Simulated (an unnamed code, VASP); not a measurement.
# One calculation of Sn3PbS4, two programs

INCAR

```
ALGO = Normal
EDIFF = 1E-6
ENCUT = 520
GGA = PE
ISIF = 2
ISMEAR = 0
LASPH = True
LCHARG = False
LREAL = False
LWAVE = False
NBANDS = 50
NELM = 80
PREC = Accurate
SIGMA = 0.1
```

File KPOINTS:

```
k-points
0
Gamma
  4 2 2
```

The input POSCAR:

```
Sn3PbS4
1.0
   -1.2320641000      0.0000000000      4.0163001000
   -6.2252868000      4.1416400000      0.0000000000
   -6.2252868000     -4.1416400000      0.0000000000
Sn Pb S
3 1 4
Direct
    0.0608930000      0.0102940000      0.5031310000
    0.3908560000      0.9958970000      0.9958970000
    0.0608930000      0.5031310000      0.0102940000
    0.3932280000      0.5045610000      0.5045610000
    0.9313800000      0.7283570000      0.2183890000
    0.6141240000      0.7758530000      0.7758530000
    0.6148270000      0.2746200000      0.2746200000
    0.9313800000      0.2183890000      0.7283570000
```

Input for the unnamed code:

```yaml
crystal:
  lattice:
    - [-1.2320641, 0.0, 4.0163001]
    - [-6.2252868, 4.14164, 0.0]
    - [-6.2252868, -4.14164, 0.0]
  atoms:
    - { symbol: Sn, position: [0.060893, 0.010294, 0.503131] }
    - { symbol: Sn, position: [0.390856, 0.995897, 0.995897] }
    - { symbol: Sn, position: [0.060893, 0.503131, 0.010294] }
    - { symbol: Pb, position: [0.393228, 0.504561, 0.504561] }
    - { symbol: S, position: [0.93138, 0.728357, 0.218389] }
    - { symbol: S, position: [0.614124, 0.775853, 0.775853] }
    - { symbol: S, position: [0.614827, 0.27462, 0.27462] }
    - { symbol: S, position: [0.93138, 0.218389, 0.728357] }
basis:
  ecutwfc: 420
kpoints:
  mp_grid: { grid: [4, 2, 2] }
hamiltonian:
  xc: pbe
scf:
  occupations: { method: gaussian, width: 0.1 }
  lower_state_search: "off"
output:
  forces: true
  stress: true
  eigenvalues: true
```

Alike in both runs: task single point; functional PBE; k mesh 4 × 2 × 2; occupations gaussian, width 0.1 eV; no spin polarisation.

|  | VASP | unnamed code |
| --- | --- | --- |
| version | VASP 6.6.1 | unnamed code |
| potentials or method | VASP PAW PBE potentials, release 64 (Sn_d, Pb_d, S) | scalar-relativistic, plane waves, PAW |
| plane-wave cutoff (eV) | 520 | 420 |
| valence electrons in the cell | 80 | 80 |

VASP gave:

* gap on the k mesh at the Fermi level (eV): 0.64
* least direct gap on the mesh (eV): 0.98
* pressure (GPa): -0.1
* traceless stress, the component that is largest in VASP (GPa): -0.14
* rms of the force components (eV/Å): 0.021

Q: Which values does the unnamed code return?

A: gap on the k mesh at the Fermi level (eV): 0.65; least direct gap on the mesh (eV): 0.99; pressure (GPa): 0.0; traceless stress, the component that is largest in VASP (GPa): -0.15; rms of the force components (eV/Å): 0.021.

Atom by atom the forces differ by 0.002 eV/Å (rms over components).

The k mesh is coarse, so the values compare programs but aren't converged. Neither program's run includes spin-orbit coupling.

How long it took:

- unnamed code: 3 s of wall time on 4 threads of an Arm Neoverse N1, started by `dft run input.yaml --threads 4 --pin off --max-ram 8192MiB --backend cpu --events-out ev --progress --plain --runs-dir out`.

Each run was timed once on a host shared with other jobs, which can slow it. A run may also have computed things that aren't shown. The unnamed code was a development build. These times show the scale of the cost.
